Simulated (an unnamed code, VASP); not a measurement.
**AlSn: VASP beside the unnamed code**

File INCAR:

```
  PREC = Accurate
  ENCUT = 520
  EDIFF = 1E-6
  ISMEAR = -1
  SIGMA = 0.05
  LREAL = False
  LASPH = True
  NELM = 60
  ALGO = Normal
  ISIF = 2
  LWAVE = False
  LCHARG = True
  GGA = PE
  LELF = True
  LVHAR = True
  NBANDS = 16
```

KPOINTS

```
Automatic mesh
0
Gamma
  8 8 9
```

File POSCAR:

```
AlSn
1.0
    4.1981056157      0.0000000000      0.0000000000
   -2.0990528078      3.6356661109      0.0000000000
    0.0000000000      0.0000000000      3.3068470000
Al Sn
1 1
Direct
   -0.0400000000     -0.0200000000     -0.0300000000
    0.3733333333      0.6866666667      0.5300000000
```

Input for the unnamed code:

```yaml
crystal:
  lattice:
    - [4.1981056157, 0.0, 0.0]
    - [-2.0990528078, 3.6356661109, 0.0]
    - [0.0, 0.0, 3.306847]
  atoms:
    - { symbol: Al, position: [-0.04, -0.02, -0.03] }
    - { symbol: Sn, position: [0.3733333333, 0.6866666667, 0.53] }
kpoints:
  mp_grid: { grid: [8, 8, 9] }
scf:
  occupations: { method: fermi_dirac, width: 0.05 }
hamiltonian:
  xc: pbe
  pseudopotentials: { kind: all_electron, lapw: { basis_error: 0.001 } }
output:
  forces: true
  stress: true
  eigenvalues: true
  populations: true
```

Change from the starting cell: shortest bond scaled by 0.88, LAPW.

Alike in both runs: task single point; functional PBE; k mesh 8 × 8 × 9; occupations fermi-dirac, width 0.05 eV; no spin polarisation.

```csv
,VASP,unnamed code
version,VASP 6.6.1,unnamed code
potentials or method,"VASP PAW PBE potentials, release 64 (Al, Sn_d), cutoff 520 eV","all-electron LAPW, scalar-relativistic"
```

VASP gave:

| Item | Value |
| --- | --- |
| pressure (GPa) | 2.2 |
| traceless stress, the component that is largest in VASP (GPa) | 4.05 |
| rms of the force components (eV/Å) | 0.948 |

Question: Which values does the unnamed code return?

Answer: Pressure (GPa): 2.2; traceless stress, the component that is largest in VASP (GPa): 4.06; rms of the force components (eV/Å): 0.950.

Atom by atom the forces differ by 0.003 eV/Å (rms over components). The unnamed code ran all-electron here, and VASP with PAW potentials.

Cost of the runs:

- unnamed code: 62 s of wall time on 1 thread of an Arm Neoverse V1, started by `dft run input.yaml --threads 1 --pin off --max-ram 2048MiB --backend cpu --events-out ev --progress --plain --runs-dir out`.

Each time is that of a single run on a host shared with other jobs, which can slow it. A run may also have computed things that aren't shown. The unnamed code was a development build.
